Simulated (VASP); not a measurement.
**CrC2: single point with PBE**

CrC2:

```
Cr C
1.0
     2.66096    0.00000    0.00000
     0.00000    2.66096    0.00000
     0.00000    0.00000    6.27886
Cr C
2 4
Cartesian
  0.0000 0.0000 0.0000
  1.3305 1.3305 3.1394
  1.3305 0.0000 4.7091
  1.3305 0.0000 1.5697
  0.0000 1.3305 4.7092
  0.0000 1.3305 1.5697
```

The cell was generated, and may not be a known phase.

| Quantity | Value |
| --- | --- |
| Program | VASP 6.6.1 |
| Task | single point |
| Functional | PBE |
| Potentials or basis | VASP PAW PBE potentials, release 64 (Cr_pv, C) |
| Cutoff | 600 eV |
| k mesh | 4 × 4 × 3 |
| Occupations | gaussian, width 0.2 eV |
| Spin | collinear spin, ferromagnetic start |
| Starting moments | [3.0, 3.0, 0.0, 0.0, 0.0, 0.0] μB |

```json
{
  "Pressure": "0.0 GPa",
  "Net moment": "0.15 μB per cell",
  "Site moments": "Cr +0.09; C -0.01 μB",
  "Valence electrons inside the program's atomic spheres": "Cr 11.38; C 2.31"
}
```

Stress tensor (GPa, compression positive):
```
-0.38  0.00  0.00
 0.00 -0.38  0.00
 0.00  0.00  0.87
```

Levels at points of the mesh, in eV from the Fermi level:
Spin up:
| k point | band 16 | band 17 | band 18 | band 19 | band 20 | band 21 | band 22 | band 23 | band 24 | band 25 |
| --- | --- | --- | --- | --- | --- | --- | --- | --- | --- | --- |
| (0.00, 0.00, 0.00) | -4.51 | -3.26 | -2.30 | -1.18 | -0.69 | -0.69 | 0.76 | 0.83 | 2.94 | 2.94 |
| (0.50, 0.00, 0.00) | -2.71 | -2.24 | -2.24 | -1.63 | -1.63 | 1.48 | 1.48 | 2.02 | 2.02 | 2.89 |
| (0.50, 0.50, 0.00) | -5.26 | -2.73 | -2.73 | -2.62 | -2.62 | 1.51 | 1.51 | 1.88 | 1.88 | 2.71 |
Spin down:
| k point | band 17 | band 18 | band 19 | band 20 | band 21 | band 22 | band 23 | band 24 |
| --- | --- | --- | --- | --- | --- | --- | --- | --- |
| (0.00, 0.00, 0.00) | -3.22 | -2.26 | -1.19 | -0.63 | -0.63 | 0.94 | 1.01 | 2.96 |
| (0.50, 0.00, 0.00) | -2.20 | -2.20 | -1.55 | -1.55 | 1.56 | 1.56 | 2.06 | 2.06 |
| (0.50, 0.50, 0.00) | -2.73 | -2.73 | -2.50 | -2.50 | 1.56 | 1.56 | 1.94 | 1.94 |

Run time: 59 s on 1 thread of Intel Xeon 8481C, with other jobs on the host, peak memory 0.2 GiB.

Caveat: the k points lie up to 0.59 Å⁻¹ apart.
